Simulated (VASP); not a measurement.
# ZnTeS4 (I222) in VASP: further runs, part 2 of 2

VASP 6.6.1. Earlier steps stand in the parts before.

## Step 3: Single point, r2SCAN+rVV10

This run uses another cell than the first one, of 27.11 Å³/atom.

File POSCAR:

```
ZnTeS4
1.0
   -3.0745890527      2.9692654602      4.4546191124
    3.0745890527     -2.9692654602      4.4546191124
    3.0745890527      2.9692654602     -4.4546191124
Zn Te S
1 1 4
Direct
    0.0000000000      0.5000000000      0.5000000000
    0.0000000000      0.0000000000      0.0000000000
    0.6470320526      0.6222592227      0.5391452556
    0.3529679474      0.8921132030      0.9752271701
    0.9168860329      0.3777407773      0.0247728299
    0.0831139671      0.1078867970      0.4608547444
```

File INCAR.step1:

```
SYSTEM = ZnTeS4
PREC = Accurate
ENCUT = 550
ISMEAR = -1
SIGMA = 0.03
LREAL = .False.
LASPH = .True.
NELM = 120
NBANDS = 30
GGA = PE
ALGO = Normal
EDIFF = 1E-5
LWAVE = .True.
LCHARG = .False.
GGA_COMPAT = .False.
```

File INCAR.step2:

```
SYSTEM = ZnTeS4
PREC = Accurate
ENCUT = 550
EDIFF = 1E-6
ISMEAR = -1
SIGMA = 0.03
LREAL = .False.
LASPH = .True.
NELM = 120
ALGO = Normal
ISIF = 2
LWAVE = .False.
LCHARG = .True.
METAGGA = R2SCAN
LMIXTAU = .True.
LUSE_VDW = .True.
IVDW_NL = 2
BPARAM = 11.95
CPARAM = 0.0093
LELF = .True.
LVHAR = .True.
NBANDS = 30
ISTART = 1
GGA_COMPAT = .False.
```

File KPOINTS:

```
Automatic mesh
0
Gamma
  6 6 6
  0 0 0
```

Potentials or basis: VASP PAW PBE potentials, release 64 (Zn, Te, S).

Command:

```console
> cat potpaw_PBE.64/Zn/POTCAR potpaw_PBE.64/Te/POTCAR potpaw_PBE.64/S/POTCAR > POTCAR
> cp INCAR.step1 INCAR
> mpirun -np 1 vasp_std > vasp.out
> cp INCAR.step2 INCAR
> mpirun -np 1 vasp_std > vasp.out
```

OUTCAR:

```text
SYSTEM = ZnTeS4
   PREC = Accurate
   ENCUT = 550
   EDIFF = 1E-6
   ISMEAR = -1
   LREAL = .False.
   LASPH = .True.
   NELM = 120
   ISIF = 2
   METAGGA = R2SCAN
   IVDW_NL = 2
   BPARAM = 11.95
   ISTART = 1

 ion  position               nearest neighbor table
   1  0.000  0.500  0.500-   5 2.37   4 2.37   6 2.37   3 2.37   2 3.07   2 3.07
   2  0.000  0.000  0.000-   5 2.31   3 2.31   4 2.31   6 2.31   1 3.07   1 3.07
   3  0.647  0.622  0.539-   2 2.31   1 2.37
   4  0.353  0.892  0.975-   2 2.31   1 2.37
   5  0.917  0.378  0.025-   2 2.31   1 2.37
   6  0.083  0.108  0.461-   2 2.31   1 2.37

  LATTYP: Found a body centered orthorhombic cell.
 ALAT       =     5.9385309204
 B/A-ratio  =     1.0354712618
 C/A-ratio  =     1.5002427948

  Lattice vectors:

 A1 = (   3.0745890527,  -2.9692654602,  -4.4546191124)
 A2 = (  -3.0745890527,   2.9692654602,  -4.4546191124)
 A3 = (   3.0745890527,   2.9692654602,   4.4546191124)

Analysis of symmetry for initial positions (statically):
=====================================================================
 Subroutine PRICEL returns:
 Original cell was already a primitive cell.

 Routine SETGRP: Setting up the symmetry group for a
 body centered orthorhombic supercell.

 Subroutine GETGRP returns: Found  4 space group operations
 (whereof  4 operations were pure point group operations)
 out of a pool of  8 trial point group operations.

The static configuration has the point symmetry D_2 .

Analysis of symmetry for dynamics (positions and initial velocities):
=====================================================================
 Subroutine PRICEL returns:
 Original cell was already a primitive cell.

 Routine SETGRP: Setting up the symmetry group for a
 body centered orthorhombic supercell.

 Subroutine GETGRP returns: Found  4 space group operations
 (whereof  4 operations were pure point group operations)
 out of a pool of  8 trial point group operations.

The dynamic configuration has the point symmetry D_2 .

 Subroutine INISYM returns: Found  4 space group operations
 (whereof  4 operations are pure point group operations),
 and found     1 'primitive' translations

----------------------------------------------------------------------------------------

                                     Primitive cell

  volume of cell :     162.6697

  direct lattice vectors                    reciprocal lattice vectors
    -3.074589053  2.969265460  4.454619112     0.000000000  0.168391815  0.112243042
     3.074589053 -2.969265460  4.454619112     0.162623359  0.000000000  0.112243042
     3.074589053  2.969265460 -4.454619112     0.162623359  0.168391815  0.000000000

  length of vectors
     6.173594306  6.173594306  6.173594306     0.202371697  0.197597716  0.234098612

  position of ions in fractional coordinates (direct lattice)
     0.000000000  0.500000000  0.500000000
     0.000000000  0.000000000  0.000000000
     0.647032053  0.622259223  0.539145256
     0.352967947  0.892113203  0.975227170
     0.916886033  0.377740777  0.024772830
[... 33 lines left out ...]
 ===========================================

 Found     46 irreducible k-points:

 Following reciprocal coordinates:
            Coordinates               Weight
  0.000000  0.000000  0.000000      1.000000
  0.166667  0.000000 -0.000000      4.000000
  0.333333  0.000000 -0.000000      4.000000
  0.500000  0.000000  0.000000      2.000000
  0.000000  0.166667  0.000000      4.000000
  0.166667  0.166667  0.000000      8.000000
[... 16 lines left out ...]
 -0.166667  0.166667  0.166667      2.000000
  0.166667  0.333333  0.166667      4.000000
 [... further k-points ...]
   k-points           NKPTS =     46   k-points in BZ     NKDIM =     46   number of bands    NBANDS=     30
   number of dos      NEDOS =    301   number of ions     NIONS =      6
   total plane-waves  NPLWV = 110592
   dimension x,y,z NGX =    48 NGY =   48 NGZ =   48
   dimension x,y,z NGXF=    96 NGYF=   96 NGZF=   96
   ions per type =               1   1   4
   NGX,Y,Z   is equivalent  to a cutoff of  12.93, 12.93, 12.93 a.u.
   NGXF,Y,Z  is equivalent  to a cutoff of  25.85, 25.85, 25.85 a.u.
 SYSTEM =  ZnTeS4
   PREC   = accura    normal or accurate (medium, high low for compatibility)
   ISTART =      1    job   : 0-new  1-cont  2-samecut
   ICHARG =      0    charge: 1-file 2-atom 10-const
   ISPIN  =      1    spin polarized calculation?
   LNONCOLLINEAR =      F non collinear calculations
   LSORBIT =      F    spin-orbit coupling
   LASPH  =      T    aspherical Exc in radial PAW
   ENCUT  =  550.0 eV  40.42 Ry    6.36 a.u.  11.81 11.81 11.81*2*pi/ulx,y,z
   NELM   =    120;   NELMIN=  2; NELMDL=  0     # of ELM steps
   EDIFF  = 0.1E-05   stopping-criterion for ELM
   LREAL  =      F    real-space projection
   EDIFFG = 0.1E-04   stopping-criterion for IOM
   NSW    =      0    number of steps for IOM
   IBRION =     -1    ionic relax: 0-MD 1-quasi-New 2-CG
   NFREE  =      0    steps in history (QN), initial steepest desc. (CG)
   ISIF   =      2    stress and relaxation
   ISYM   =      2    0-nonsym 1-usesym 2-fastsym
   POTIM  = 0.5000    time-step for ionic-motion
   TEBEG  =    0.0;   TEEND  =   0.0 temperature during run
   PSTRESS=    0.0 pullay stress
   NELECT =      42.0000    total number of electrons
   NUPDOWN=      -1.0000    fix difference up-down
   EMIN   =  10.00;   EMAX   =-10.00  energy-range for DOS
   EFERMI =   0.00;   METHOD = LEGACY
   ISMEAR =    -1;   SIGMA  =   0.03  broadening in eV -4-tet -1-fermi 0-gaus
   EFERMI_NEDOS =   21; number of points for ismear=-14 and -15
   IALGO  =     38    algorithm
   IMIX   =      4    mixing-type and parameters
     AMIX     =   0.40;   BMIX     =  1.00
     AMIX_MAG =   1.60;   BMIX_MAG =  1.00
  volume/ion in A,a.u.               =      27.11       182.96
  Fermi-wavevector in a.u.,A,eV,Ry     =   1.042451  1.969947 14.785510  1.086704
  Thomas-Fermi vector in A             =   2.177117
   LORBIT       =      0    0 simple, 1 ext, 2 COOP (PROOUT), +10 PAW based schemes
   METAGGA = R2SCAN    functional components
   LHFCALC =     F    Hartree Fock is set to
   AEXX    =    0.0000 exact exchange contribution
   IVDW_NL    =     2    kernel type
   BPARAM     =11.9500
   IVDW    =     0    specifies the selected vdW correction
   LEPSILON=     F    determine dielectric tensor
   LRPA    =     F    only Hartree local field effects (RPA)
 non-spin polarized calculation
  energy-cutoff  :      550.00
  volume of cell :      162.67
 maximum number of plane-waves:      4788
   NGX = 23   NGY = 23   NGZ = 23

 number of electron      42.0000006 magnetization

 Free energy of the ion-electron system (eV)
  ---------------------------------------------------
  ext. energy  EPLUGINS =         0.00000000
  ---------------------------------------------------
  free energy    TOTEN  =       -65.11534444 eV

  energy without entropy =      -65.11534444  energy(sigma->0) =      -65.11534444

 E-fermi :   2.0202     XC(G=0):  -8.9054

 val. band max:        1.3616961565   @ k =   0.5000   0.5000   0.0000
 cond. band min:       2.9332808534   @ k =   0.5000   0.5000   0.5000
 fundamental gap:      1.5715846968
 Fermi energy:         2.0201506380

 k-point     1 :       0.0000    0.0000    0.0000
  band No.  band energies     occupation
      1     -14.2977      2.00000
      2     -11.2500      2.00000
      3     -10.9282      2.00000
      4     -10.6399      2.00000
      5      -7.8035      2.00000
      6      -4.6219      2.00000
[... 781 lines left out ...]
     29       8.9023      0.00000
     30      10.1054      0.00000

 [... further k-points ...]

------------------------ aborting loop because EDIFF is reached ----------------------------------------

  FORCE on cell =-STRESS in cart. coord.  units (eV):
  Direction    XX          YY          ZZ          XY          YZ          ZX
  --------------------------------------------------------------------------------------
  -------------------------------------------------------------------------------------
  Total       -0.1283306     -0.1405005     -0.0851153      0.0000000      0.0000000      0.0000000
  in kB       -1.2639628     -1.3838274     -0.8383236      0.0000000      0.0000000      0.0000000
  external PRESSURE =      -1.1620379 kB  Pullay stress =       0.0000000 kB

 VOLUME and BASIS-vectors are now :
 -----------------------------------------------------------------------------
  energy-cutoff  :      550.00
  volume of cell :      162.67
      direct lattice vectors                 reciprocal lattice vectors
    -3.074589053  2.969265460  4.454619112     0.000000000  0.168391815  0.112243042
     3.074589053 -2.969265460  4.454619112     0.162623359  0.000000000  0.112243042
     3.074589053  2.969265460 -4.454619112     0.162623359  0.168391815  0.000000000

 POSITION                                       TOTAL-FORCE (eV/Angst)
 -----------------------------------------------------------------------------------
      3.07459      0.00000      0.00000        -0.000000     -0.000000      0.000000
      0.00000      0.00000      0.00000        -0.000000     -0.000000      0.000000
      1.58148      1.67442      3.25252         0.030896      0.021459      0.019883
      4.65607      1.29484      1.20210         0.030896     -0.021459     -0.019883
     -1.58148      1.67442      5.65672        -0.030896      0.021459     -0.019883
      1.49311      1.29484     -1.20210        -0.030896     -0.021459      0.019883
 -----------------------------------------------------------------------------------
    total drift:                                0.000002      0.000002      0.000002

  FREE ENERGIE OF THE ION-ELECTRON SYSTEM (eV)
  ---------------------------------------------------
  free  energy   TOTEN  =       -65.1153444421 eV

  energy  without entropy=      -65.1153444421  energy(sigma->0) =      -65.11534444
```

It took 33 min on 1 thread of Oxide Virtual Turin-like, shared host; peak memory 0.87 GiB.

What came out:

```yaml
Free_energy: -65.1153 eV
Pressure: -0.1 GPa
Largest_force: 0.043 eV/Å
Band_gap_on_the_k_mesh: 1.57 eV (least direct gap 1.83 eV)
```

Forces on the atoms (eV/Å):
```
Zn   0.000  0.000  0.000
Te   0.000  0.000  0.000
S    0.031  0.021  0.020
S    0.031 -0.021 -0.020
S   -0.031  0.021 -0.020
S   -0.031 -0.021  0.020
```

Levels at points of the mesh, in eV from the valence-band top:
| k point | band 17 | band 18 | band 19 | band 20 | band 21 | band 22 | band 23 | band 24 | band 25 | band 26 |
| --- | --- | --- | --- | --- | --- | --- | --- | --- | --- | --- |
| (0.00, 0.00, 0.00) | -1.10 | -1.04 | -0.81 | -0.05 | -0.04 | 2.02 | 3.16 | 4.62 | 4.75 | 5.41 |
| (0.50, 0.00, 0.00) | -1.36 | -0.74 | -0.70 | -0.31 | -0.22 | 2.16 | 3.82 | 4.21 | 4.45 | 5.71 |
| (0.00, 0.50, 0.00) | -1.39 | -0.94 | -0.93 | -0.37 | -0.14 | 2.02 | 3.55 | 3.90 | 4.15 | 6.16 |
| (0.50, 0.50, 0.00) | -1.53 | -0.66 | -0.59 | -0.40 | 0.00 | 1.94 | 3.29 | 3.29 | 4.63 | 5.67 |
| (0.50, 0.50, 0.50) | -1.44 | -1.09 | -0.95 | -0.50 | -0.26 | 1.57 | 3.44 | 4.04 | 4.06 | 5.72 |

Caveat: the PAW data sets were made with another functional, which shifts forces and pressure a little; spin-orbit coupling is left out, which moves the levels of the heavy elements. A k mesh can miss the band edges.

## Step 4: Single point, r2SCAN+rVV10

This run uses another cell than the first one, of 27.11 Å³/atom.

POSCAR is that of step 3.

File INCAR.step1:

```
PREC = Accurate ; ENCUT = 550
ISMEAR = -1 ; SIGMA = 0.03
LREAL = False ; LASPH = True
NELM = 120 ; NBANDS = 30
GGA = PE ; ALGO = Normal
EDIFF = 1E-5 ; LWAVE = True
LCHARG = False ; GGA_COMPAT = False
```

File INCAR.step2:

```
PREC = Accurate ; ENCUT = 550
EDIFF = 1E-6 ; ISMEAR = -1
SIGMA = 0.03 ; LREAL = False
LASPH = True ; NELM = 120
ALGO = Normal ; ISIF = 2
LWAVE = False ; LCHARG = False
METAGGA = R2SCAN ; LMIXTAU = True
LUSE_VDW = True ; IVDW_NL = 2
BPARAM = 11.95 ; CPARAM = 0.0093
NBANDS = 30 ; ISTART = 1
GGA_COMPAT = False
```

File KPOINTS:

```
Automatic mesh
0
Gamma
  6 6 6
```

Potentials or basis: VASP PAW PBE potentials, release 64 (Zn, Te, S).

Command:

```console
> cat potpaw_PBE.64/Zn/POTCAR potpaw_PBE.64/Te/POTCAR potpaw_PBE.64/S/POTCAR > POTCAR
> cp INCAR.step1 INCAR
> mpirun -np 1 vasp_std > vasp.out
> cp INCAR.step2 INCAR
> mpirun -np 1 vasp_std > vasp.out
```

OUTCAR:

```text
PREC = Accurate
   ENCUT = 550
   EDIFF = 1E-6
   ISMEAR = -1
   LREAL = False
   LASPH = True
   NELM = 120
   ISIF = 2
   METAGGA = R2SCAN
   IVDW_NL = 2
   BPARAM = 11.95
   ISTART = 1

 ion  position               nearest neighbor table
   1  0.000  0.500  0.500-   5 2.37   4 2.37   6 2.37   3 2.37   2 3.07   2 3.07
   2  0.000  0.000  0.000-   5 2.31   3 2.31   4 2.31   6 2.31   1 3.07   1 3.07
   3  0.647  0.622  0.539-   2 2.31   1 2.37
   4  0.353  0.892  0.975-   2 2.31   1 2.37
   5  0.917  0.378  0.025-   2 2.31   1 2.37
   6  0.083  0.108  0.461-   2 2.31   1 2.37

  LATTYP: Found a body centered orthorhombic cell.
 ALAT       =     5.9385309204
 B/A-ratio  =     1.0354712618
 C/A-ratio  =     1.5002427948

  Lattice vectors:

 A1 = (   3.0745890527,  -2.9692654602,  -4.4546191124)
 A2 = (  -3.0745890527,   2.9692654602,  -4.4546191124)
 A3 = (   3.0745890527,   2.9692654602,   4.4546191124)

Analysis of symmetry for initial positions (statically):
=====================================================================
 Subroutine PRICEL returns:
[... 183 lines left out ...]
 cond. band min:       2.9332808534   @ k =   0.5000   0.5000   0.5000
 fundamental gap:      1.5715846968
 Fermi energy:         2.0201506380

 k-point     1 :       0.0000    0.0000    0.0000
  band No.  band energies     occupation
      1     -14.2977      2.00000
      2     -11.2500      2.00000
      3     -10.9282      2.00000
      4     -10.6399      2.00000
      5      -7.8035      2.00000
      6      -4.6219      2.00000
[... 781 lines left out ...]
     29       8.9023      0.00000
     30      10.1054      0.00000

 [... further k-points ...]

------------------------ aborting loop because EDIFF is reached ----------------------------------------

  FORCE on cell =-STRESS in cart. coord.  units (eV):
  Direction    XX          YY          ZZ          XY          YZ          ZX
  --------------------------------------------------------------------------------------
  -------------------------------------------------------------------------------------
  Total       -0.1283306     -0.1405005     -0.0851153      0.0000000      0.0000000      0.0000000
  in kB       -1.2639628     -1.3838274     -0.8383236      0.0000000      0.0000000      0.0000000
  external PRESSURE =      -1.1620379 kB  Pullay stress =       0.0000000 kB

 VOLUME and BASIS-vectors are now :
 -----------------------------------------------------------------------------
  energy-cutoff  :      550.00
  volume of cell :      162.67
      direct lattice vectors                 reciprocal lattice vectors
    -3.074589053  2.969265460  4.454619112     0.000000000  0.168391815  0.112243042
     3.074589053 -2.969265460  4.454619112     0.162623359  0.000000000  0.112243042
     3.074589053  2.969265460 -4.454619112     0.162623359  0.168391815  0.000000000

 POSITION                                       TOTAL-FORCE (eV/Angst)
 -----------------------------------------------------------------------------------
      3.07459      0.00000      0.00000        -0.000000     -0.000000      0.000000
      0.00000      0.00000      0.00000        -0.000000     -0.000000      0.000000
      1.58148      1.67442      3.25252         0.030896      0.021459      0.019883
      4.65607      1.29484      1.20210         0.030896     -0.021459     -0.019883
     -1.58148      1.67442      5.65672        -0.030896      0.021459     -0.019883
      1.49311      1.29484     -1.20210        -0.030896     -0.021459      0.019883
 -----------------------------------------------------------------------------------
    total drift:                                0.000002      0.000002      0.000002

  FREE ENERGIE OF THE ION-ELECTRON SYSTEM (eV)
  ---------------------------------------------------
  free  energy   TOTEN  =       -65.1153444421 eV

  energy  without entropy=      -65.1153444421  energy(sigma->0) =      -65.11534444
```

OSZICAR.step1:

```text
N       E                     dE             d eps       ncg     rms          rms(c)
DAV:   1     0.292319094662E+03    0.29232E+03   -0.18097E+04  2760   0.133E+03
DAV:   2     0.989546220828E+01   -0.28242E+03   -0.27002E+03  3158   0.287E+02
DAV:   3    -0.212803301136E+02   -0.31176E+02   -0.30885E+02  3492   0.990E+01
DAV:   4    -0.220492744985E+02   -0.76894E+00   -0.76702E+00  3342   0.169E+01
DAV:   5    -0.220666296315E+02   -0.17355E-01   -0.17353E-01  3510   0.256E+00    0.165E+01
DAV:   6    -0.202802793908E+02    0.17864E+01   -0.25860E+00  3774   0.301E+01    0.124E+01
DAV:   7    -0.202365389040E+02    0.43740E-01   -0.19141E+00  3306   0.660E+00    0.483E+00
DAV:   8    -0.202187047044E+02    0.17834E-01   -0.11390E-01  3222   0.178E+00    0.261E+00
DAV:   9    -0.202196215948E+02   -0.91689E-03   -0.21651E-02  3344   0.762E-01    0.456E-01
DAV:  10    -0.202195008974E+02    0.12070E-03   -0.13028E-03  3866   0.195E-01    0.261E-01
DAV:  11    -0.202196965100E+02   -0.19561E-03   -0.55101E-04  3296   0.116E-01    0.587E-02
DAV:  12    -0.202196778530E+02    0.18657E-04   -0.90107E-05  3322   0.803E-02    0.446E-02
DAV:  13    -0.202196914567E+02   -0.13604E-04   -0.25675E-05  2904   0.555E-02    0.128E-02
DAV:  14    -0.202196918200E+02   -0.36325E-06   -0.46491E-06  2088   0.283E-02
   1 F= -.20219692E+02 E0= -.20219692E+02  d E =-.214389E-10
```

Run time: 35 min. Hardware: 1 thread of Oxide Virtual Turin-like, shared host; peak memory 0.87 GiB.

What came out:

```yaml
Free_energy: -65.1153 eV
Pressure: -0.1 GPa
Largest_force: 0.043 eV/Å
Band_gap_on_the_k_mesh: 1.57 eV (least direct gap 1.83 eV)
```

Forces on the atoms (eV/Å):
```
Zn   0.000  0.000  0.000
Te   0.000  0.000  0.000
S    0.031  0.021  0.020
S    0.031 -0.021 -0.020
S   -0.031  0.021 -0.020
S   -0.031 -0.021  0.020
```

Levels at points of the mesh, in eV from the valence-band top:
```csv
k point,band 18,band 19,band 20,band 21,band 22,band 23,band 24,band 25
"(0.00, 0.00, 0.00)",-1.04,-0.81,-0.05,-0.04,2.02,3.16,4.62,4.75
"(0.50, 0.00, 0.00)",-0.74,-0.70,-0.31,-0.22,2.16,3.82,4.21,4.45
"(0.00, 0.50, 0.00)",-0.94,-0.93,-0.37,-0.14,2.02,3.55,3.90,4.15
"(0.50, 0.50, 0.00)",-0.66,-0.59,-0.40,0.00,1.94,3.29,3.29,4.63
"(0.50, 0.50, 0.50)",-1.09,-0.95,-0.50,-0.26,1.57,3.44,4.04,4.06
```

Caveat: the PAW data sets were made with another functional, which shifts forces and pressure a little; spin-orbit coupling is left out, which moves the levels of the heavy elements. A k mesh can miss the band edges.
